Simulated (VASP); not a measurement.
# BaTiO3 (Pm-3m) in VASP: single point with LDA

Aim: the single point of BaTiO3 with LDA.

Everything below comes from runs of VASP 6.6.1. Logs are shortened: lines on timing, memory, paths and dates and some standing lists are left out, and cuts for length are marked.

### 1 The cell of the first run

Symmetry: Pm-3m, No. 221, cubic system. The conventional cell has a = 3.990 Å, b = 3.990 Å, c = 3.990 Å, α = 90.00°, β = 90.00°, γ = 90.00°. Ba (site symmetry m-3m) has 12 O at 2.82 Å and 8 Ti at 3.46 Å within 3.7 Å. Within 2.6 Å of Ti (site symmetry m-3m) lie 6 O at 2.00 Å. O (site symmetry 4/mmm) has 2 Ti at 2.00 Å within 2.6 Å.

### 2 Single point, LDA

INCAR

```
SYSTEM = BaTiO3
  PREC = Accurate
  ENCUT = 600
  EDIFF = 1E-6
  ISMEAR = 0
  SIGMA = 0.1
  LREAL = .False.
  LASPH = .True.
  NELM = 120
  ALGO = Normal
  ISIF = 2
  LWAVE = .False.
  LCHARG = .True.
  LELF = .True.
  LVHAR = .True.
  NBANDS = 28
  GGA_COMPAT = .False.
```

KPOINTS

```
regular mesh
0
Gamma
  4 4 4
  0 0 0
```

POSCAR

```
BaTiO3
1.0
    3.9900000000      0.0000000000      0.0000000000
    0.0000000000      3.9900000000      0.0000000000
    0.0000000000      0.0000000000      3.9900000000
Ba Ti O
1 1 3
Direct
    0.0000000000      0.0000000000      0.0000000000
    0.5000000000      0.5000000000      0.5000000000
    0.5000000000      0.5000000000      0.0000000000
    0.0000000000      0.5000000000      0.5000000000
    0.5000000000      0.0000000000      0.5000000000
```

Potentials or basis: VASP PAW LDA potentials, release 64 (Ba_sv, Ti_sv, O).

Command:

```sh
> cat potpaw_LDA.64/Ba_sv/POTCAR potpaw_LDA.64/Ti_sv/POTCAR potpaw_LDA.64/O/POTCAR > POTCAR
> mpirun -np 1 vasp_std > vasp.out
```

OUTCAR:

```text
SYSTEM = BaTiO3
   PREC = Accurate
   ENCUT = 600
   EDIFF = 1E-6
   ISMEAR = 0
   LREAL = .False.
   LASPH = .True.
   NELM = 120
   ISIF = 2

 ion  position               nearest neighbor table
   1  0.000  0.000  0.000-   3 2.82   4 2.82   5 2.82   4 2.82   5 2.82   3 2.82   4 2.82   4 2.82
                             3 2.82   5 2.82   5 2.82   3 2.82   2 3.46   2 3.46   2 3.46   2 3.46
   2  0.500  0.500  0.500-   3 2.00   4 2.00   5 2.00   3 2.00   5 2.00   4 2.00   1 3.46   1 3.46
                             1 3.46   1 3.46   1 3.46   1 3.46   1 3.46   1 3.46
   3  0.500  0.500  0.000-   2 2.00   2 2.00   1 2.82   1 2.82   1 2.82   1 2.82
   4  0.000  0.500  0.500-   2 2.00   2 2.00   1 2.82   1 2.82   1 2.82   1 2.82
   5  0.500  0.000  0.500-   2 2.00   2 2.00   1 2.82   1 2.82   1 2.82   1 2.82

  LATTYP: Found a simple cubic cell.
 ALAT       =     3.9900000000

  Lattice vectors:

 A1 = (   3.9900000000,   0.0000000000,   0.0000000000)
 A2 = (   0.0000000000,   3.9900000000,   0.0000000000)
 A3 = (   0.0000000000,   0.0000000000,   3.9900000000)

Analysis of symmetry for initial positions (statically):
=====================================================================
 Subroutine PRICEL returns:
 Original cell was already a primitive cell.

 Routine SETGRP: Setting up the symmetry group for a
 simple cubic supercell.

 Subroutine GETGRP returns: Found 48 space group operations
 (whereof 48 operations were pure point group operations)
 out of a pool of 48 trial point group operations.

The static configuration has the point symmetry O_h .

Analysis of symmetry for dynamics (positions and initial velocities):
=====================================================================
 Subroutine PRICEL returns:
 Original cell was already a primitive cell.

 Routine SETGRP: Setting up the symmetry group for a
 simple cubic supercell.

 Subroutine GETGRP returns: Found 48 space group operations
 (whereof 48 operations were pure point group operations)
 out of a pool of 48 trial point group operations.

The dynamic configuration has the point symmetry O_h .

 Subroutine INISYM returns: Found 48 space group operations
 (whereof 48 operations are pure point group operations),
 and found     1 'primitive' translations

----------------------------------------------------------------------------------------

                                     Primitive cell

  volume of cell :      63.5212

  direct lattice vectors                    reciprocal lattice vectors
     3.990000000  0.000000000  0.000000000     0.250626566  0.000000000  0.000000000
     0.000000000  3.990000000  0.000000000     0.000000000  0.250626566  0.000000000
     0.000000000  0.000000000  3.990000000     0.000000000  0.000000000  0.250626566

  length of vectors
     3.990000000  3.990000000  3.990000000     0.250626566  0.250626566  0.250626566

  position of ions in fractional coordinates (direct lattice)
     0.000000000  0.000000000  0.000000000
     0.500000000  0.500000000  0.500000000
     0.500000000  0.500000000  0.000000000
     0.000000000  0.500000000  0.500000000
     0.500000000  0.000000000  0.500000000

  ion indices of the primitive-cell ions
   primitive index   ion index
                 1           1
                 2           2
                 3           3
                 4           4
                 5           5

----------------------------------------------------------------------------------------

 KPOINTS: regular mesh

Automatic generation of k-mesh.
 Grid dimensions read from file:
 generate k-points for:    4    4    4

 Generating k-lattice:

  Cartesian coordinates                     Fractional coordinates (reciprocal lattice)
     0.062656642  0.000000000  0.000000000     0.250000000  0.000000000  0.000000000
     0.000000000  0.062656642  0.000000000     0.000000000  0.250000000  0.000000000
     0.000000000  0.000000000  0.062656642     0.000000000  0.000000000  0.250000000

  Length of vectors
     0.062656642  0.062656642  0.062656642

  Shift w.r.t. Gamma in fractional coordinates (k-lattice)
     0.000000000  0.000000000  0.000000000

 Subroutine IBZKPT returns following result:
 ===========================================

 Found     10 irreducible k-points:

 Following reciprocal coordinates:
            Coordinates               Weight
  0.000000  0.000000  0.000000      1.000000
  0.250000  0.000000  0.000000      6.000000
  0.500000  0.000000  0.000000      3.000000
  0.250000  0.250000  0.000000     12.000000
  0.500000  0.250000  0.000000     12.000000
  0.500000  0.500000  0.000000      3.000000
  0.250000  0.250000  0.250000      8.000000
  0.500000  0.250000  0.250000     12.000000
  0.500000  0.500000  0.250000      6.000000
  0.500000  0.500000  0.500000      1.000000
   k-points           NKPTS =     10   k-points in BZ     NKDIM =     10   number of bands    NBANDS=     28
   number of dos      NEDOS =    301   number of ions     NIONS =      5
   total plane-waves  NPLWV =  32768
   dimension x,y,z NGX =    32 NGY =   32 NGZ =   32
   dimension x,y,z NGXF=    64 NGYF=   64 NGZF=   64
   ions per type =               1   1   3
   NGX,Y,Z   is equivalent  to a cutoff of  13.33, 13.33, 13.33 a.u.
   NGXF,Y,Z  is equivalent  to a cutoff of  26.67, 26.67, 26.67 a.u.
 SYSTEM =  BaTiO3
   PREC   = accura    normal or accurate (medium, high low for compatibility)
   ISTART =      0    job   : 0-new  1-cont  2-samecut
   ICHARG =      2    charge: 1-file 2-atom 10-const
   ISPIN  =      1    spin polarized calculation?
   LNONCOLLINEAR =      F non collinear calculations
   LSORBIT =      F    spin-orbit coupling
   LASPH  =      T    aspherical Exc in radial PAW
   ENCUT  =  600.0 eV  44.10 Ry    6.64 a.u.   7.97  7.97  7.97*2*pi/ulx,y,z
   NELM   =    120;   NELMIN=  2; NELMDL= -5     # of ELM steps
   EDIFF  = 0.1E-05   stopping-criterion for ELM
   LREAL  =      F    real-space projection
   EDIFFG = 0.1E-04   stopping-criterion for IOM
   NSW    =      0    number of steps for IOM
   IBRION =     -1    ionic relax: 0-MD 1-quasi-New 2-CG
   NFREE  =      0    steps in history (QN), initial steepest desc. (CG)
   ISIF   =      2    stress and relaxation
   ISYM   =      2    0-nonsym 1-usesym 2-fastsym
   POTIM  = 0.5000    time-step for ionic-motion
   TEBEG  =    0.0;   TEEND  =   0.0 temperature during run
   PSTRESS=    0.0 pullay stress
   NELECT =      40.0000    total number of electrons
   NUPDOWN=      -1.0000    fix difference up-down
   EMIN   =  10.00;   EMAX   =-10.00  energy-range for DOS
   EFERMI =   0.00;   METHOD = LEGACY
   ISMEAR =     0;   SIGMA  =   0.10  broadening in eV -4-tet -1-fermi 0-gaus
   EFERMI_NEDOS =   21; number of points for ismear=-14 and -15
   IALGO  =     38    algorithm
   IMIX   =      4    mixing-type and parameters
     AMIX     =   0.40;   BMIX     =  1.00
     AMIX_MAG =   1.60;   BMIX_MAG =  1.00
  volume/ion in A,a.u.               =      12.70        85.73
  Fermi-wavevector in a.u.,A,eV,Ry     =   1.403208  2.651678 26.789757  1.968992
  Thomas-Fermi vector in A             =   2.525892
   LORBIT       =      0    0 simple, 1 ext, 2 COOP (PROOUT), +10 PAW based schemes
   GGA     = CA    functional components
   LHFCALC =     F    Hartree Fock is set to
   AEXX    =    0.0000 exact exchange contribution
   IVDW    =     0    specifies the selected vdW correction
   LEPSILON=     F    determine dielectric tensor
   LRPA    =     F    only Hartree local field effects (RPA)
 non-spin polarized calculation
 Gauss-broadening in eV      SIGMA  =   0.10
  energy-cutoff  :      600.00
  volume of cell :       63.52
 maximum number of plane-waves:      2176
 NGX is ok and might be reduce to    32
   NGX = 15   NGY = 15   NGZ = 15

 number of electron      39.9999990 magnetization

 Free energy of the ion-electron system (eV)
  ---------------------------------------------------
  ext. energy  EPLUGINS =         0.00000000
  ---------------------------------------------------
  free energy    TOTEN  =       -44.11618133 eV

  energy without entropy =      -44.11618133  energy(sigma->0) =      -44.11618133

 E-fermi :   4.0632     XC(G=0): -11.7855

 val. band max:        3.6001603807   @ k =   0.5000   0.5000   0.5000
 cond. band min:       5.2566138901   @ k =   0.0000   0.0000   0.0000
 fundamental gap:      1.6564535094
 Fermi energy:         4.0632211576

 k-point     1 :       0.0000    0.0000    0.0000
  band No.  band energies     occupation
      1     -52.2719      2.00000
      2     -28.8908      2.00000
      3     -28.8908      2.00000
      4     -28.8908      2.00000
      5     -21.0383      2.00000
      6     -13.0030      2.00000
[... 20 lines left out ...]
     27       8.5008      0.00000
     28      10.9023      0.00000

 k-point     2 :       0.2500    0.0000    0.0000
  band No.  band energies     occupation
      1     -52.2713      2.00000
      2     -28.9191      2.00000
      3     -28.8897      2.00000
      4     -28.8897      2.00000
      5     -20.9741      2.00000
      6     -13.0951      2.00000
[... 20 lines left out ...]
     27       9.6584      0.00000
     28      11.9711      0.00000

 k-point     3 :       0.5000    0.0000    0.0000
  band No.  band energies     occupation
      1     -52.2707      2.00000
      2     -28.9471      2.00000
      3     -28.8885      2.00000
      4     -28.8885      2.00000
      5     -20.9079      2.00000
      6     -13.2759      2.00000
[... 20 lines left out ...]
     27      11.1409      0.00000
     28      11.7797      0.00000

 k-point     4 :       0.2500    0.2500    0.0000
  band No.  band energies     occupation
      1     -52.2707      2.00000
      2     -28.9180      2.00000
      3     -28.9171      2.00000
      4     -28.8885      2.00000
      5     -20.9213      2.00000
      6     -12.9857      2.00000
[... 144 lines left out ...]
     27      11.8733      0.00000
     28      11.8773      0.00000

 k-point     9 :       0.5000    0.5000    0.2500
  band No.  band energies     occupation
      1     -52.2690      2.00000
      2     -28.9418      2.00000
      3     -28.9418      2.00000
      4     -28.9135      2.00000
      5     -20.7893      2.00000
      6     -12.3516      2.00000
[... 20 lines left out ...]
     27      11.6622      0.00000
     28      11.6622      0.00000

 k-point    10 :       0.5000    0.5000    0.5000
  band No.  band energies     occupation
      1     -52.2685      2.00000
      2     -28.9404      2.00000
      3     -28.9404      2.00000
      4     -28.9404      2.00000
      5     -20.7527      2.00000
      6     -12.0401      2.00000
[... 20 lines left out ...]
     27      11.3849      0.00000
     28      11.3849      0.00000

------------------------ aborting loop because EDIFF is reached ----------------------------------------

  FORCE on cell =-STRESS in cart. coord.  units (eV):
  Direction    XX          YY          ZZ          XY          YZ          ZX
  --------------------------------------------------------------------------------------
  -------------------------------------------------------------------------------------
  Total       -2.1581669     -2.1581669     -2.1581669     -0.0000000      0.0000000     -0.0000000
  in kB      -54.4348354    -54.4348354    -54.4348354     -0.0000000      0.0000000     -0.0000000
  external PRESSURE =     -54.4348354 kB  Pullay stress =       0.0000000 kB

 VOLUME and BASIS-vectors are now :
 -----------------------------------------------------------------------------
  energy-cutoff  :      600.00
  volume of cell :       63.52
      direct lattice vectors                 reciprocal lattice vectors
     3.990000000  0.000000000  0.000000000     0.250626566  0.000000000  0.000000000
     0.000000000  3.990000000  0.000000000     0.000000000  0.250626566  0.000000000
     0.000000000  0.000000000  3.990000000     0.000000000  0.000000000  0.250626566

 POSITION                                       TOTAL-FORCE (eV/Angst)
 -----------------------------------------------------------------------------------
      0.00000      0.00000      0.00000         0.000000      0.000000      0.000000
      1.99500      1.99500      1.99500         0.000000      0.000000      0.000000
      1.99500      1.99500      0.00000         0.000000      0.000000      0.000000
      0.00000      1.99500      1.99500         0.000000      0.000000      0.000000
      1.99500      0.00000      1.99500         0.000000      0.000000      0.000000
 -----------------------------------------------------------------------------------
    total drift:                                0.000000     -0.000000     -0.000000

  FREE ENERGIE OF THE ION-ELECTRON SYSTEM (eV)
  ---------------------------------------------------
  free  energy   TOTEN  =       -44.1161813274 eV

  energy  without entropy=      -44.1161813274  energy(sigma->0) =      -44.11618133
```

Wall time 9.4 s (1 thread of Intel Xeon 6975P-C (Granite Rapids), shared host); peak memory 0.17 GiB.

Results:

* Free energy: -44.1162 eV
* Pressure: -5.4 GPa
* Band gap on the k mesh: 1.66 eV (least direct gap 1.79 eV)

Levels at points of the mesh, in eV from the valence-band top:
```tsv
k point	band 16	band 17	band 18	band 19	band 20	band 21	band 22	band 23	band 24	band 25
(0.00, 0.00, 0.00)	-1.13	-1.13	-0.13	-0.13	-0.13	1.66	1.66	1.66	3.98	3.98
(0.50, 0.00, 0.00)	-2.00	-1.88	-1.88	-0.72	-0.72	1.82	3.49	3.49	4.00	6.03
(0.50, 0.50, 0.00)	-2.79	-1.73	-0.86	-0.86	-0.09	3.50	3.50	3.91	4.86	7.78
(0.50, 0.50, 0.50)	-2.41	-2.41	0.00	0.00	0.00	4.18	4.18	4.18	6.70	6.70
```

Caveat: the cell stands under tension; spin-orbit coupling is left out, which moves the levels of the heavy elements. A k mesh can miss the band edges.
